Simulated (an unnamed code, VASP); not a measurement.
One calculation of P, two programs

Contents of INCAR:

```
PREC     = Accurate       # precision mode
ENCUT    = 520            # plane-wave cutoff, eV
EDIFF    = 1E-7           # SCF threshold, eV
ISMEAR   = -1             # smearing method
SIGMA    = 0.05           # smearing width, eV
LREAL    = False          # projectors in reciprocal space
LASPH    = True           # aspherical terms in the spheres
NELM     = 60             # most SCF steps
ALGO     = Normal         # electronic algorithm
ISIF     = 2              # what is computed and relaxed
LWAVE    = False          # write WAVECAR
LCHARG   = False          # write CHGCAR
GGA      = PE             # functional
IVDW     = 13             # dispersion correction
NBANDS   = 18             # bands
```

The input KPOINTS:

```
regular mesh
0
Gamma
  8 8 6
```

File POSCAR:

```
P
1.0
    1.6477431241     -5.4650377251      0.0000000000
    1.6477431241      5.4650377251      0.0000000000
    0.0000000000      0.0000000000      4.5436355900
P
4
Direct
    0.9041431300      0.0958568700      0.5888151700
    0.0958568700      0.9041431300      0.4111848300
    0.5958568700      0.4041431300      0.0888151700
    0.4041431300      0.5958568700      0.9111848300
```

The input input.yaml:

```yaml
crystal:
  lattice:
    - [1.6477431241, -5.4650377251, 0.0]
    - [1.6477431241, 5.4650377251, 0.0]
    - [0.0, 0.0, 4.54363559]
  atoms:
    - { symbol: P, position: [0.90414313, 0.09585687, 0.58881517] }
    - { symbol: P, position: [0.09585687, 0.90414313, 0.41118483] }
    - { symbol: P, position: [0.59585687, 0.40414313, 0.08881517] }
    - { symbol: P, position: [0.40414313, 0.59585687, 0.91118483] }
hamiltonian:
  xc: pbe
  pseudopotentials: { kind: paw }
  dispersion: d4
kpoints:
  mp_grid: { grid: [8, 8, 6] }
scf:
  occupations: { method: fermi_dirac, width: 0.05 }
output:
  forces: true
  stress: true
  eigenvalues: true
  write_density: true
  write_potential: true
  elf: true
  volumetric_format: npy
```

Alike in both runs: task single point; functional PBE; dispersion D4; k mesh 8 × 8 × 6; occupations fermi-dirac, width 0.05 eV; no spin polarisation.

```csv
,VASP,unnamed code
version,VASP 6.6.1,unnamed code
potentials or method,"VASP PAW PBE potentials, release 64 (P)",unnamed-code PAW
plane-wave cutoff (eV),520,420
valence electrons in the cell,20,20
```

|  | VASP | unnamed code | unnamed code less VASP |
| --- | --- | --- | --- |
| gap on the k mesh at the Fermi level (eV) | 0.11 | 0.10 | -0.015 |
| least direct gap on the mesh (eV) | 0.11 | 0.10 | -0.015 |
| pressure (GPa) | -1.1 | -0.7 | +0.33 |
| traceless stress, the component that is largest in VASP (GPa) | -0.08 | -0.08 | +0.001 |
| rms of the force components (eV/Å) | 0.173 | 0.204 | +0.0304 |

Atom by atom the forces differ by 0.032 eV/Å (rms over components).

Cost of the runs:

|  | VASP | unnamed code |
| --- | --- | --- |
| wall time | not given | 7.2 s |
| run on | 1 core | 2 threads |
| processor | Intel Xeon Platinum 8375C (Ice Lake) | Intel Xeon at 2.5 GHz (Skylake/Cascade Lake) |
| launch command | `mpirun -np 1 vasp_std > vasp.out` | `dft run input.yaml --threads 2 --pin off --max-ram 5632MiB --backend cpu --events-out ev --progress --plain --runs-dir out` |

Each time is that of a single run on a shared host, so it is rough. A run may also have computed things that aren't shown. The unnamed code was a development build. These times show the scale of the cost.
